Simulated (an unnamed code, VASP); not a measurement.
One calculation of Ni, two programs

The input INCAR:

```
ALGO     = Normal         # electronic algorithm
EDIFF    = 1E-7           # SCF threshold, eV
ENCUT    = 520            # plane-wave cutoff, eV
GGA      = RP             # functional
ISIF     = 2              # what is computed and relaxed
ISMEAR   = -1             # smearing method
ISPIN    = 2              # spin polarisation
LASPH    = T              # aspherical terms in the spheres
LCHARG   = F              # write CHGCAR
LMAXMIX  = 4              # l up to which the mixer works
LORBIT   = 11             # projections on sites
LREAL    = F              # projectors in reciprocal space
LWAVE    = F              # write WAVECAR
MAGMOM   = 0.691 0.691    # initial moments
NBANDS   = 21             # bands
NELM     = 150            # most SCF steps
PREC     = Accurate       # precision mode
SIGMA    = 0.05           # smearing width, eV
```

KPOINTS

```
k-points
0
Gamma
  20 20 15
```

POSCAR

```
Ni
1.0
    2.5737174247      0.0000000000      0.0000000000
    0.0000000000      2.5737174247      0.0000000000
    0.0000000000      0.0000000000      3.6360246736
Ni
2
Direct
    0.0000000000      0.0000000000      0.0000000000
    0.5000000000      0.5000000000      0.5000000000
```

Input for the unnamed code:

```yaml
crystal:
  lattice:
    - [2.5737174247, 0.0, 0.0]
    - [0.0, 2.5737174247, 0.0]
    - [0.0, 0.0, 3.6360246736]
  atoms:
    - { symbol: Ni, position: [0.0, 0.0, 0.0], spin: 0.691 }
    - { symbol: Ni, position: [0.5, 0.5, 0.5], spin: 0.691 }
hamiltonian:
  xc: rpbe
  pseudopotentials:
    kind: paw
    paw:
      Ni: "pseudopotentials/Ni.paw"
basis:
  ecutwfc: 420
  fft_grid_basis: typed
kpoints:
  mp_grid: { grid: [20, 20, 15], shift: [0, 0, 0] }
magnetization:
  spin_polarized: true
scf:
  occupations: { method: fermi_dirac, width: 0.05 }
output:
  stress: true
```

Alike in both runs: task single point; functional RPBE; k mesh 20 × 20 × 15; occupations fermi-dirac, width 0.05 eV; collinear spin.

|  | VASP | unnamed code |
| --- | --- | --- |
| version | VASP 6.6.1 | unnamed code |
| potentials or method | VASP PAW PBE potentials, release 64 (Ni) | plane waves (420 eV) with PAW, scalar-relativistic |
| plane-wave cutoff (eV) | 520 | 420 |
| valence electrons in the cell | 20 | 36 |

```csv
,VASP,unnamed code,unnamed code less VASP
pressure (GPa),-10.4,-10.7,-0.34
"traceless stress, the component that is largest in VASP (GPa)",0.09,0.10,+0.010
net moment per atom (μB),0.66,0.67,+0.016
size of the moment on the site where the two differ most (μB),0.68,0.72,+0.040
```

VASP's potentials were made for PBE, not for RPBE. Site moments also hang on the region over which each program counts them. The functional is the same, so the differences come from potentials, cutoffs and numerics. VASP's potentials hold 20 valence electrons a cell and the unnamed code's 36, so a difference there can come from the potentials and not from the codes.
